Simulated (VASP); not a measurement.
Runs of VASP 6.6.1 on MgAuI3. The structure is that of space group Pm-3m (No. 221), or close to it. The cells are those of the table. 

```csv
task,cell,k mesh,cutoff (eV),gap on the mesh (eV),pressure (GPa),relaxed volume (Å³/atom)
single point,"a = 5.304 Å, 5 atoms",4 × 4 × 4,520,none,10.5,-
relaxation of cell and atoms,"relaxed from a = 5.686 Å, 5 atoms",8 × 8 × 8,600,none,0.0,36.42
single point,"a = 5.686 Å, 5 atoms",4 × 4 × 4,520,none,0.0,-
relaxation of cell and atoms,"relaxed from a = 5.304 Å, 5 atoms",4 × 4 × 4,600,none,0.1,(a)
single point,"a = 5.672 Å, 5 atoms",8 × 8 × 8,520,none,-0.1,-
```

Alike in all rows: level PBE; potentials or basis VASP PAW PBE potentials, release 64 (Mg, Au, I); no spin polarisation; smearing gaussian 0.1 eV.

Q: Fill in the values left out.

A: (a) 36.70.

Caveats: spin-orbit coupling is left out, which moves the levels of the heavy elements; the cell stands under pressure (at least some runs); the volume moved by over 15 % at a fixed basis, so the end points are rough (at least some runs).

A k mesh can miss the band edges, and the runs leave out spin-orbit coupling on Au, I.

A gap of «none» marks levels without a gap at the run's occupations.

Wall-clock times with 5 atoms in the input: PBE single point (3 runs), 15 to 57 s each; PBE cell relaxation (2 runs), 55 to 98 s each. They ran on one MPI rank of Intel Xeon 6975P-C (Granite Rapids). Launch command: `mpirun -np 1 vasp_std > vasp.out`. Each time covers all that its run computed. The hosts were shared with other jobs.
